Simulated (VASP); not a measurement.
# RbNa7Co2CO5 (a cell with a defect) in VASP: single point with LDA+U

Aim: the single point of RbNa7Co2CO5 (a cell with a defect) with LDA+U.

Program: VASP 6.6.1. These are calculated values, not measurements. Logs are shortened: lines on timing, memory, paths and dates and some standing lists are left out, and cuts for length are marked.

**1. The cell of the first run**

The cell holds a defect, 16 atoms: a = 4.342 Å, b = 5.790 Å, c = 10.670 Å, α = 89.55°, β = 89.82°, γ = 112.52°.

**2. Single point, LDA+U, collinear spin, ferromagnetic start**

File INCAR:

```
SYSTEM = RbNa7Co2CO5
ALGO     = Normal         ! electronic algorithm
EDIFF    = 1E-7           ! SCF threshold, eV
ENCUT    = 520            ! plane-wave cutoff, eV
GGA      = CA             ! functional
ISIF     = 2              ! what is computed and relaxed
ISMEAR   = -1             ! smearing method
ISPIN    = 2              ! spin polarisation
LASPH    = .True.         ! aspherical terms in the spheres
LCHARG   = .True.         ! write CHGCAR
LDAU     = .True.         ! DFT+U
LDAUJ    = 0 0 0 0 0    
LDAUL    = 2 -1 -1 -1 -1  ! shell
LDAUPRINT= 1            
LDAUTYPE = 2            
LDAUU    = 3.36 0 0 0 0   ! U, eV
LELF     = .True.         ! ELF
LMAXMIX  = 4              ! l up to which the mixer works
LORBIT   = 11             ! projections on sites
LREAL    = Auto         
LVHAR    = .True.       
LWAVE    = .False.        ! write WAVECAR
MAGMOM   = 3 3 0 0 0 0 0 0 0 0 0 0 0 0 0 0 ! initial moments
NBANDS   = 73             ! bands
NELECT   = 111.0        
NELM     = 150            ! most SCF steps
PREC     = Accurate       ! precision mode
SIGMA    = 0.1            ! smearing width, eV
```

File KPOINTS:

```
Automatic mesh
0
Gamma
  5 4 2
  0 0.5 0.5
```

File POSCAR:

```
RbNa7Co2CO5
1.0
   -0.0189300000      4.3422200000     -0.0071920000
    5.3584130000     -2.1945720000      0.0255810000
    0.1484480000      0.0167740000    -10.6693070000
Co Rb O Na C
2 1 5 7 1
Direct
    0.5752070000      0.1703340000      0.7612150000
    0.4290140000      0.8415490000      0.2488620000
    0.9936670000      0.9932940000      0.9982440000
    0.6725710000      0.3576370000      0.6011060000
    0.3236130000      0.6484020000      0.3908360000
    0.3122550000      0.6398740000      0.1044450000
    0.6862510000      0.3676950000      0.8873590000
    0.4096880000      0.8326770000      0.7375380000
    0.2880960000      0.5580870000      0.8949650000
    0.7323390000      0.4585940000      0.1028020000
    0.4980980000      0.0014860000      0.5016670000
    0.8593220000      0.7121210000      0.7184510000
    0.1373850000      0.2930020000      0.2751060000
    0.2251020000      0.4634690000      0.5956630000
    0.7624100000      0.5343050000      0.4070970000
    0.5773490000      0.1752750000      0.2650350000
```

Potentials or basis: VASP PAW LDA potentials, release 64 (Co, Rb_sv, O, Na_pv, C).

Run with:

```
> cat potpaw_LDA.64/Co/POTCAR potpaw_LDA.64/Rb_sv/POTCAR potpaw_LDA.64/O/POTCAR potpaw_LDA.64/Na_pv/POTCAR potpaw_LDA.64/C/POTCAR > POTCAR
> mpirun -np 1 vasp_std > vasp.out
```

OUTCAR:

```text
SYSTEM = RbNa7Co2CO5
   EDIFF = 1E-7
   ENCUT = 520
   GGA = CA
   ISIF = 2
   ISMEAR = -1
   ISPIN = 2
   LASPH = .True.
   LORBIT = 11
   LREAL = Auto
   NELECT = 111.0
   NELM = 150
   PREC = Accurate

 ion  position               nearest neighbor table
   1  0.575  0.170  0.761-   7 1.72   8 1.83   4 1.97  11 2.92  12 2.93   3 3.43   3 3.49
   2  0.429  0.842  0.249-  16 1.80   5 1.83   6 1.89  11 2.84  13 2.95   3 3.49   3 3.57
   3  0.994  0.993  0.998-  10 3.06   6 3.09   6 3.09   7 3.17   7 3.18   9 3.21   9 3.33  12 3.36
                            13 3.38   9 3.42   1 3.43   1 3.49  10 3.49   2 3.49  10 3.50   7 3.56
   4  0.673  0.358  0.601-   1 1.97  11 2.19  14 2.24  14 2.25  15 2.27  12 2.28
   5  0.324  0.648  0.391-   2 1.83  11 2.24  15 2.25  15 2.27  13 2.28
   6  0.312  0.640  0.104-   2 1.89   9 2.28  10 2.33   3 3.09   3 3.09   3 3.65
   7  0.686  0.368  0.887-   1 1.72  10 2.35   3 3.17   3 3.18   3 3.56
   8  0.410  0.833  0.738-   1 1.83   9 2.22  12 2.23  12 2.32   3 3.63   3 3.65
   9  0.288  0.558  0.895-   8 2.22   6 2.28   3 3.21   3 3.33   3 3.42
  10  0.732  0.459  0.103-  16 2.29   6 2.33   7 2.35   3 3.06   3 3.49   3 3.50
  11  0.498  0.001  0.502-   4 2.19   5 2.24   2 2.84   1 2.92
  12  0.859  0.712  0.718-   8 2.23   4 2.28   8 2.32   1 2.93   3 3.36
  13  0.137  0.293  0.275-  16 2.26  16 2.26   5 2.28   2 2.95   3 3.38
  14  0.225  0.463  0.596-   4 2.24   4 2.25
  15  0.762  0.534  0.407-   5 2.25   4 2.27   5 2.27
  16  0.577  0.175  0.265-   2 1.80  13 2.26  13 2.26  10 2.29   3 3.70   3 3.74

  LATTYP: Found a triclinic cell.
 ALAT       =     8.3920674602
 B/A-ratio  =     0.5174252041
 C/A-ratio  =     1.2714808246
 COS(alpha) =     0.0031674676
 COS(beta)  =     0.0087018904
 COS(gamma) =     0.7705591146

  Lattice vectors:

 A1 = (  -5.3205530000,  -6.4898680000,  -0.0111970000)
 A2 = (   0.0189300000,  -4.3422200000,   0.0071920000)
 A3 = (  -0.1484480000,  -0.0167740000,  10.6693070000)

Analysis of symmetry for initial positions (statically):
=====================================================================
 Subroutine PRICEL returns:
 Original cell was already a primitive cell.

 Routine SETGRP: Setting up the symmetry group for a
 triclinic supercell.

 Subroutine GETGRP returns: Found  1 space group operations
 (whereof  1 operations were pure point group operations)
 out of a pool of  2 trial point group operations.

The static configuration has the point symmetry C_1 .

Analysis of symmetry for dynamics (positions and initial velocities):
=====================================================================
 Subroutine PRICEL returns:
 Original cell was already a primitive cell.

 Routine SETGRP: Setting up the symmetry group for a
 triclinic supercell.

 Subroutine GETGRP returns: Found  1 space group operations
[... 254 lines left out ...]

  energy without entropy =      -71.96571910  energy(sigma->0) =      -72.02610465

 E-fermi :   3.0611     XC(G=0):  -9.6523

 val. band max:        3.0006205921   @ k =  -0.0000   0.1250   0.2500
 cond. band min:       3.0933149955   @ k =   0.0000  -0.3750   0.2500
 fundamental gap:      0.0926944033
 Fermi energy:         3.0610845435

 spin component 1

 k-point     1 :      -0.0000    0.1250    0.2500
  band No.  band energies     occupation
      1     -25.5163      1.00000
      2     -21.7873      1.00000
      3     -21.7133      1.00000
      4     -21.7006      1.00000
      5     -21.6449      1.00000
      6     -21.5779      1.00000
[... 1389 lines left out ...]
     66       7.0857      0.00000
     67       7.4322      0.00000
 Fermi energy:         3.0610845435

 spin component 2

 k-point     1 :      -0.0000    0.1250    0.2500
  band No.  band energies     occupation
      1     -25.5156      1.00000
      2     -21.7839      1.00000
      3     -21.7129      1.00000
      4     -21.6966      1.00000
      5     -21.6407      1.00000
      6     -21.5717      1.00000
[... 1389 lines left out ...]
     66       7.2144      0.00000
     67       7.5305      0.00000
 [bands above 67 left out]

------------------------ aborting loop because EDIFF is reached ----------------------------------------

  FORCE on cell =-STRESS in cart. coord.  units (eV):
  Direction    XX          YY          ZZ          XY          YZ          ZX
  --------------------------------------------------------------------------------------
  -------------------------------------------------------------------------------------
  Total        2.7270712      6.2388368      3.0271695      0.4627063      0.0710251     -1.7926026
  in kB       17.6309326     40.3350342     19.5711136      2.9914673      0.4591880    -11.5894501
  external PRESSURE =      25.8456934 kB  Pullay stress =       0.0000000 kB

 VOLUME and BASIS-vectors are now :
 -----------------------------------------------------------------------------
  energy-cutoff  :      520.00
  volume of cell :      247.82
      direct lattice vectors                 reciprocal lattice vectors
    -0.018930000  4.342220000 -0.007192000     0.094481397  0.230711617  0.001677291
     5.358413000 -2.194572000  0.025581000     0.186945547  0.000819303  0.002602365
     0.148448000  0.016774000-10.669307000     0.000384537 -0.000153554 -0.093721691

 POSITION                                       TOTAL-FORCE (eV/Angst)
 -----------------------------------------------------------------------------------
      1.01483      2.13663     -8.12142        -0.606261      0.132624      1.336472
      4.53819      0.02021     -2.63674         1.568368     -0.300872      0.353370
      5.45186      2.15161    -10.63231         0.034860      0.023424     -0.423001
      1.99287      2.14567     -6.40907        -0.188259     -0.052936     -0.912902
      3.52630     -0.01121     -4.15569         0.040921     -0.034489     -0.354155
      3.43830     -0.04662     -1.10023        -0.030804      0.181667      0.130130
[... 8 lines left out ...]
      2.90903      2.14481     -4.33526         0.340138      0.033611      0.123021
      0.96761      2.12677     -2.82741        -2.664639      0.160997     -0.038218
 -----------------------------------------------------------------------------------
    total drift:                               -0.016587      0.006267     -0.014687

  FREE ENERGIE OF THE ION-ELECTRON SYSTEM (eV)
  ---------------------------------------------------
  free  energy   TOTEN  =       -72.0864901994 eV

  energy  without entropy=      -71.9657191021  energy(sigma->0) =      -72.02610465

 total charge

# of ion       s       p       d       tot
------------------------------------------
    1        0.495   0.573   7.291   8.359
    2        0.517   0.576   7.341   8.434
    3        1.951   5.324   0.047   7.323
    4        1.545   3.415   0.000   4.960
    5        1.546   3.424   0.000   4.971
    6        1.543   3.381   0.000   4.924
[... 8 lines left out ...]
   15        0.095   6.019   0.000   6.114
   16        0.912   1.372   0.000   2.284
--------------------------------------------------
tot         12.251  66.996  14.679  93.926

 magnetization (x)

# of ion       s       p       d       tot
------------------------------------------
    1        0.004   0.043   2.388   2.435
    2       -0.002   0.030   1.740   1.768
    3        0.001  -0.001   0.001   0.001
    4        0.006   0.109   0.000   0.115
    5        0.004   0.046   0.000   0.050
    6        0.005   0.058   0.000   0.062
[... 8 lines left out ...]
   15        0.005   0.003   0.000   0.007
   16       -0.005  -0.140   0.000  -0.145
--------------------------------------------------
tot          0.051   0.445   4.129   4.625
```

Wall time 27 min (1 thread of Intel Xeon 6975P-C (Granite Rapids), shared host); peak memory 0.59 GiB.

What came out:

- Free energy: -72.0865 eV
- Largest force: 2.670 eV/Å
- Net moment: 4.74 μB per cell
- Site moments: Co +2.44, +1.77; Rb +0.00; O +0.12, +0.05, +0.06, +0.18, +0.13; Na +0.01, -0.00, +0.00 (each value once); C -0.14 μB
- Valence electrons inside the program's atomic spheres: Co 8.36, 8.43; Rb 7.32; O 4.96, 4.97, 4.92 (each value once); Na 6.09, 6.11, 6.10, 6.14 (each value once); C 2.28

Forces in eV/Å, atoms in the order of the input:
```
Co  -0.606  0.133  1.336
Co   1.568 -0.301  0.353
Rb   0.035  0.023 -0.423
O   -0.188 -0.053 -0.913
O    0.041 -0.034 -0.354
O   -0.031  0.182  0.130
O    1.070 -0.018 -0.941
O    0.104  0.152  0.278
Na  -0.251 -0.127 -0.323
Na   0.400 -0.082  0.240
Na  -0.056 -0.009  0.241
Na  -0.011 -0.183  0.003
Na   0.263  0.057 -0.006
Na  -0.014  0.066  0.292
Na   0.340  0.034  0.123
C   -2.665  0.161 -0.038
```

Eigenvalues of the final occupation matrices:
| site | spin | trace | eigenvalues |
| --- | --- | --- | --- |
| site 1 d | 1 | 4.86 | 0.91 0.96 0.98 1.00 1.01 |
| site 1 d | 2 | 2.47 | 0.14 0.27 0.29 0.82 0.95 |
| site 2 d | 1 | 4.56 | 0.81 0.90 0.93 0.96 0.96 |
| site 2 d | 2 | 2.82 | 0.28 0.34 0.40 0.85 0.95 |

Caveat: the cell carries a net charge on a neutralising background, which shifts energy and pressure; the cell is charged against a uniform background, so pressure and absolute levels hang on convention. The state reached can hang on the start; a lower one may exist.
